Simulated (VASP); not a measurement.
# Al in VASP: single point with PBE

Aim: the single point of Al with PBE.

All numbers are computed with VASP 6.6.1; they aren't measurements. Logs are shortened: lines on timing, memory, paths and dates and some standing lists are left out, and cuts for length are marked.

**1. The cell of the first run**

The cell holds a slab with vacuum, 5 atoms: a = 2.857 Å, b = 2.857 Å, c = 23.330 Å, α = 90.00°, β = 90.00°, γ = 120.00°.

**2. Single point, PBE**

INCAR

```
SYSTEM = Al
ALGO = Normal
EDIFF = 1E-6
ENCUT = 500
GGA = PE
GGA_COMPAT = .FALSE.
ISIF = 2
ISMEAR = 1
LASPH = .TRUE.
LCHARG = .FALSE.
LREAL = .FALSE.
LWAVE = .FALSE.
NBANDS = 16
NELM = 120
PREC = Accurate
SIGMA = 0.1
```

KPOINTS

```
k-points
0
G
  6 6 1
  0 0 0
```

POSCAR

```
Al
1.0
    2.8567110000      0.0000000000      0.0000000000
   -1.4283560000      2.4739850000      0.0000000000
    0.0000000000      0.0000000000     23.3299800000
Al
5
Direct
    0.0000000000      0.0000000000      0.3000430000
    0.3333330000      0.6666670000      0.4000220000
    0.6666670000      0.3333330000      0.5000000000
    0.0000000000      0.0000000000      0.5999780000
    0.3333330000      0.6666670000      0.6999570000
```

Potentials or basis: VASP PAW PBE potentials, release 64 (Al).

Run with:

```bash
$ cat potpaw_PBE.64/Al/POTCAR > POTCAR
$ mpirun -np 1 vasp_std > vasp.out
```

OUTCAR:

```text
SYSTEM = Al
   EDIFF = 1E-6
   ENCUT = 500
   GGA = PE
   ISIF = 2
   ISMEAR = 1
   LASPH = .TRUE.
   LREAL = .FALSE.
   NELM = 120
   PREC = Accurate

 ion  position               nearest neighbor table
   1  0.000  0.000  0.300-   2 2.86   2 2.86   2 2.86
   2  0.333  0.667  0.400-   3 2.86   3 2.86   3 2.86   1 2.86   1 2.86   1 2.86
   3  0.667  0.333  0.500-   2 2.86   4 2.86   2 2.86   4 2.86   4 2.86   2 2.86
   4  0.000  0.000  0.600-   3 2.86   3 2.86   3 2.86   5 2.86   5 2.86   5 2.86
   5  0.333  0.667  0.700-   4 2.86   4 2.86   4 2.86

  LATTYP: Found a hexagonal cell.
 ALAT       =     2.8567110000
 C/A-ratio  =     8.1667274008

  Lattice vectors:

 A1 = (   2.8567110000,   0.0000000000,   0.0000000000)
 A2 = (  -1.4283560000,   2.4739850000,   0.0000000000)
 A3 = (   0.0000000000,   0.0000000000,  23.3299800000)

Analysis of symmetry for initial positions (statically):
=====================================================================
 Subroutine PRICEL returns:
 Original cell was already a primitive cell.

 Routine SETGRP: Setting up the symmetry group for a
 hexagonal supercell.

 Subroutine GETGRP returns: Found 12 space group operations
 (whereof  6 operations were pure point group operations)
 out of a pool of 24 trial point group operations.

The static configuration has the point symmetry C_3v.
 The point group associated with its full space group is D_3d.

Analysis of symmetry for dynamics (positions and initial velocities):
=====================================================================
 Subroutine PRICEL returns:
 Original cell was already a primitive cell.

 Routine SETGRP: Setting up the symmetry group for a
 hexagonal supercell.

 Subroutine GETGRP returns: Found 12 space group operations
 (whereof  6 operations were pure point group operations)
 out of a pool of 24 trial point group operations.

The dynamic configuration has the point symmetry C_3v.
 The point group associated with its full space group is D_3d.

 Subroutine INISYM returns: Found 12 space group operations
 (whereof  6 operations are pure point group operations),
 and found     1 'primitive' translations

----------------------------------------------------------------------------------------

                                     Primitive cell

  volume of cell :     164.8837

  direct lattice vectors                    reciprocal lattice vectors
     2.856711000  0.000000000  0.000000000     0.350052910  0.202103155  0.000000000
    -1.428356000  2.473985000  0.000000000     0.000000000  0.404206169  0.000000000
     0.000000000  0.000000000 23.329980000     0.000000000  0.000000000  0.042863303

  length of vectors
     2.856711000  2.856711859 23.329980000     0.404206291  0.404206169  0.042863303

  position of ions in fractional coordinates (direct lattice)
     0.000000000  0.000000000  0.300043000
     0.333333000  0.666667000  0.400022000
     0.666667000  0.333333000  0.500000000
     0.000000000  0.000000000  0.599978000
     0.333333000  0.666667000  0.699957000

  ion indices of the primitive-cell ions
   primitive index   ion index
                 1           1
                 2           2
                 3           3
                 4           4
                 5           5

----------------------------------------------------------------------------------------

 KPOINTS: k-points

Automatic generation of k-mesh.
 Grid dimensions read from file:
 generate k-points for:    6    6    1

 Generating k-lattice:

  Cartesian coordinates                     Fractional coordinates (reciprocal lattice)
     0.058342152  0.033683859  0.000000000     0.166666667 -0.000000000  0.000000000
     0.000000000  0.067367695  0.000000000     0.000000000  0.166666667  0.000000000
     0.000000000  0.000000000  0.042863303     0.000000000  0.000000000  1.000000000

  Length of vectors
     0.067367715  0.067367695  0.042863303

  Shift w.r.t. Gamma in fractional coordinates (k-lattice)
     0.000000000  0.000000000  0.000000000

 Subroutine IBZKPT returns following result:
 ===========================================

 Found      7 irreducible k-points:

 Following reciprocal coordinates:
            Coordinates               Weight
  0.000000  0.000000  0.000000      1.000000
  0.166667 -0.000000  0.000000      6.000000
  0.333333 -0.000000  0.000000      6.000000
  0.500000  0.000000  0.000000      3.000000
  0.166667  0.166667  0.000000      6.000000
  0.333333  0.166667  0.000000     12.000000
  0.333333  0.333333  0.000000      2.000000
   k-points           NKPTS =      7   k-points in BZ     NKDIM =      7   number of bands    NBANDS=     16
   number of dos      NEDOS =    301   number of ions     NIONS =      5
   total plane-waves  NPLWV = 103680
   dimension x,y,z NGX =    24 NGY =   24 NGZ =  180
   dimension x,y,z NGXF=    48 NGYF=   48 NGZF=  360
   ions per type =               5
   NGX,Y,Z   is equivalent  to a cutoff of  13.97, 13.97, 12.83 a.u.
   NGXF,Y,Z  is equivalent  to a cutoff of  27.93, 27.93, 25.65 a.u.
 SYSTEM =  Al
   PREC   = accura    normal or accurate (medium, high low for compatibility)
   ISTART =      0    job   : 0-new  1-cont  2-samecut
   ICHARG =      2    charge: 1-file 2-atom 10-const
   ISPIN  =      1    spin polarized calculation?
   LNONCOLLINEAR =      F non collinear calculations
   LSORBIT =      F    spin-orbit coupling
   LASPH  =      T    aspherical Exc in radial PAW
   ENCUT  =  500.0 eV  36.75 Ry    6.06 a.u.   5.21  5.21 42.54*2*pi/ulx,y,z
   NELM   =    120;   NELMIN=  2; NELMDL= -5     # of ELM steps
   EDIFF  = 0.1E-05   stopping-criterion for ELM
   LREAL  =      F    real-space projection
   EDIFFG = 0.1E-04   stopping-criterion for IOM
   NSW    =      0    number of steps for IOM
   IBRION =     -1    ionic relax: 0-MD 1-quasi-New 2-CG
   NFREE  =      0    steps in history (QN), initial steepest desc. (CG)
   ISIF   =      2    stress and relaxation
   ISYM   =      2    0-nonsym 1-usesym 2-fastsym
   POTIM  = 0.5000    time-step for ionic-motion
   TEBEG  =    0.0;   TEEND  =   0.0 temperature during run
   PSTRESS=    0.0 pullay stress
   NELECT =      15.0000    total number of electrons
   NUPDOWN=      -1.0000    fix difference up-down
   EMIN   =  10.00;   EMAX   =-10.00  energy-range for DOS
   EFERMI =   0.00;   METHOD = LEGACY
   ISMEAR =     1;   SIGMA  =   0.10  broadening in eV -4-tet -1-fermi 0-gaus
   EFERMI_NEDOS =   21; number of points for ismear=-14 and -15
   IALGO  =     38    algorithm
   IMIX   =      4    mixing-type and parameters
     AMIX     =   0.40;   BMIX     =  1.00
     AMIX_MAG =   1.60;   BMIX_MAG =  1.00
  volume/ion in A,a.u.               =      32.98       222.54
  Fermi-wavevector in a.u.,A,eV,Ry     =   0.736285  1.391377  7.375932  0.542116
  Thomas-Fermi vector in A             =   1.829687
   LORBIT       =      0    0 simple, 1 ext, 2 COOP (PROOUT), +10 PAW based schemes
   GGA     = PE    functional components
   LHFCALC =     F    Hartree Fock is set to
   AEXX    =    0.0000 exact exchange contribution
   IVDW    =     0    specifies the selected vdW correction
   LEPSILON=     F    determine dielectric tensor
   LRPA    =     F    only Hartree local field effects (RPA)
 non-spin polarized calculation
 Methfessel and Paxton  Order N= 1 SIGMA  =   0.10
  energy-cutoff  :      500.00
  volume of cell :      164.88
 maximum number of plane-waves:      4208
 NGX is ok and might be reduce to    24

 number of electron      15.0000000 magnetization

 Free energy of the ion-electron system (eV)
  ---------------------------------------------------
  ext. energy  EPLUGINS =         0.00000000
  ---------------------------------------------------
  free energy    TOTEN  =       -18.18523645 eV

  energy without entropy =      -18.17989092  energy(sigma->0) =      -18.18345461

 E-fermi :   2.1924     XC(G=0):  -5.8978

 val. band max:        1.7387484785   @ k =   0.3333   0.3333   0.0000
 cond. band min:       2.2065319579   @ k =   0.3333  -0.0000   0.0000
 fundamental gap:      0.4677834793
 Fermi energy:         2.1923944652

 k-point     1 :       0.0000    0.0000    0.0000
  band No.  band energies     occupation
      1      -8.9018      2.00000
      2      -8.1919      2.00000
      3      -7.0381      2.00000
      4      -5.5551      2.00000
      5      -3.6213      2.00000
      6      -1.5826      2.00000
      7       0.8482      2.00000
      8       3.2224     -0.00000
      9       5.0190      0.00000
     10       6.1114      0.00000
     11       6.3403      0.00000
     12       8.3117      0.00000
     13       8.4710      0.00000
     14      11.2796      0.00000
     15      11.3981      0.00000
     16      12.9680      0.00000

 k-point     2 :       0.1667   -0.0000    0.0000
  band No.  band energies     occupation
      1      -8.2324      2.00000
      2      -7.5251      2.00000
      3      -6.3754      2.00000
      4      -4.8972      2.00000
      5      -2.9647      2.00000
      6      -0.9545      2.00000
      7       1.4702      2.00000
      8       3.8235     -0.00000
      9       5.6268      0.00000
     10       6.6947      0.00000
     11       6.9215      0.00000
     12       7.3649      0.00000
     13       7.7763      0.00000
     14       8.7773      0.00000
     15       8.9657      0.00000
     16       9.2161      0.00000

 k-point     3 :       0.3333   -0.0000    0.0000
  band No.  band energies     occupation
      1      -6.2431      2.00000
      2      -5.5442      2.00000
      3      -4.4077      2.00000
      4      -2.9490      2.00000
      5      -1.0499      2.00000
      6       0.8385      2.00000
      7       1.5071      2.00000
      8       2.2065      0.76335
      9       3.2572     -0.00000
     10       3.5584     -0.00000
     11       4.6753      0.00000
     12       5.8236      0.00000
     13       6.5143      0.00000
     14       7.6374      0.00000
     15       8.3793      0.00000
     16       8.3885      0.00000

 k-point     4 :       0.5000    0.0000    0.0000
  band No.  band energies     occupation
      1      -3.0035      2.00000
      2      -2.9849      2.00000
      3      -2.3368      2.00000
      4      -2.2923      2.00000
      5      -1.3689      2.00000
      6      -1.0904      2.00000
      7       0.1374      2.00000
      8       0.5818      2.00000
      9       2.2220      0.52232
     10       2.2918     -0.04902
     11       3.9637     -0.00000
     12       4.2329      0.00000
     13       6.2712      0.00000
     14       6.6861      0.00000
     15       7.8073      0.00000
     16       8.1982      0.00000

 k-point     5 :       0.1667    0.1667    0.0000
  band No.  band energies     occupation
      1      -6.9030      2.00000
      2      -6.2012      2.00000
      3      -5.0600      2.00000
      4      -3.5933      2.00000
      5      -1.6723      2.00000
      6       0.2909      2.00000
      7       2.6272     -0.00000
      8       4.2857      0.00000
      9       4.6733      0.00000
     10       5.2016      0.00000
     11       5.4484      0.00000
     12       5.4655      0.00000
     13       6.2519      0.00000
     14       6.5415      0.00000
     15       7.0425      0.00000
     16       7.7484      0.00000

 k-point     6 :       0.3333    0.1667    0.0000
  band No.  band energies     occupation
      1      -4.2820      2.00000
      2      -3.5933      2.00000
      3      -2.4761      2.00000
      4      -1.0746      2.00000
      5      -0.4577      2.00000
      6       0.1229      2.00000
      7       0.9524      2.00000
      8       1.5331      2.00000
      9       2.7204     -0.00000
     10       2.8405     -0.00000
     11       3.3433     -0.00000
     12       3.9885     -0.00000
     13       4.7891      0.00000
     14       5.4061      0.00000
     15       5.5622      0.00000
     16       6.5745      0.00000

 k-point     7 :       0.3333    0.3333    0.0000
  band No.  band energies     occupation
      1      -1.1017      2.00000
      2      -1.1017      2.00000
      3      -1.0584      2.00000
      4      -0.4940      2.00000
      5      -0.3880      2.00000
      6      -0.3880      2.00000
      7       0.4559      2.00000
      8       0.4559      2.00000
      9       0.9793      2.00000
     10       1.7387      2.00000
     11       2.6907     -0.00000
     12       2.6907     -0.00000
     13       4.2807      0.00000
     14       4.2807      0.00000
     15       4.3159      0.00000
     16       5.8975      0.00000

------------------------ aborting loop because EDIFF is reached ----------------------------------------

  FORCE on cell =-STRESS in cart. coord.  units (eV):
  Direction    XX          YY          ZZ          XY          YZ          ZX
  --------------------------------------------------------------------------------------
  -------------------------------------------------------------------------------------
  Total       -1.0066101     -1.0066106      0.0308357      0.0000002     -0.0000000      0.0000000
  in kB       -9.7812446     -9.7812502      0.2996309      0.0000020     -0.0000000      0.0000000
  external PRESSURE =      -6.4209546 kB  Pullay stress =       0.0000000 kB

 VOLUME and BASIS-vectors are now :
 -----------------------------------------------------------------------------
  energy-cutoff  :      500.00
  volume of cell :      164.88
      direct lattice vectors                 reciprocal lattice vectors
     2.856711000  0.000000000  0.000000000     0.350052910  0.202103155  0.000000000
    -1.428356000  2.473985000  0.000000000     0.000000000  0.404206169  0.000000000
     0.000000000  0.000000000 23.329980000     0.000000000  0.000000000  0.042863303

 POSITION                                       TOTAL-FORCE (eV/Angst)
 -----------------------------------------------------------------------------------
      0.00000      0.00000      7.00000         0.000000     -0.000000      0.062992
     -0.00000      1.64932      9.33251         0.000000     -0.000000     -0.133566
      1.42836      0.82466     11.66499        -0.000000     -0.000000     -0.000000
      0.00000      0.00000     13.99747        -0.000000      0.000000      0.133566
     -0.00000      1.64932     16.32998        -0.000000      0.000000     -0.062992
 -----------------------------------------------------------------------------------
    total drift:                               -0.000032      0.000018      0.000018

  FREE ENERGIE OF THE ION-ELECTRON SYSTEM (eV)
  ---------------------------------------------------
  free  energy   TOTEN  =       -18.1852364530 eV

  energy  without entropy=      -18.1798909162  energy(sigma->0) =      -18.18345461
```

It took 37 s on 1 thread of Intel Xeon 8481C, shared host; peak memory 0.28 GiB.

What came out:

| Property | Result |
| --- | --- |
| Free energy | -18.1852 eV |
| Largest force | 0.134 eV/Å |
| Band gap on the k mesh | zero (an odd number of electrons rules out a gap without spin polarisation) |

Forces on the atoms (eV/Å):
```
Al   0.000  0.000  0.063
Al   0.000  0.000 -0.134
Al   0.000  0.000  0.000
Al   0.000  0.000  0.134
Al   0.000  0.000 -0.063
```

Levels at points of the mesh, in eV from the Fermi level:
```tsv
k point	band 4	band 5	band 6	band 7	band 8	band 9	band 10	band 11
(0.00, 0.00, 0.00)	-7.75	-5.81	-3.77	-1.34	1.03	2.83	3.92	4.15
(0.50, 0.00, 0.00)	-4.48	-3.56	-3.28	-2.05	-1.61	0.03	0.10	1.77
```

Caveat: the k points lie up to 0.42 Å⁻¹ apart, too coarse for converged energies and pressures of a metal; there is no dipole correction, which matters where the two faces differ.

The gap in the log of VASP goes by the Fermi energy; the results here count the filled bands.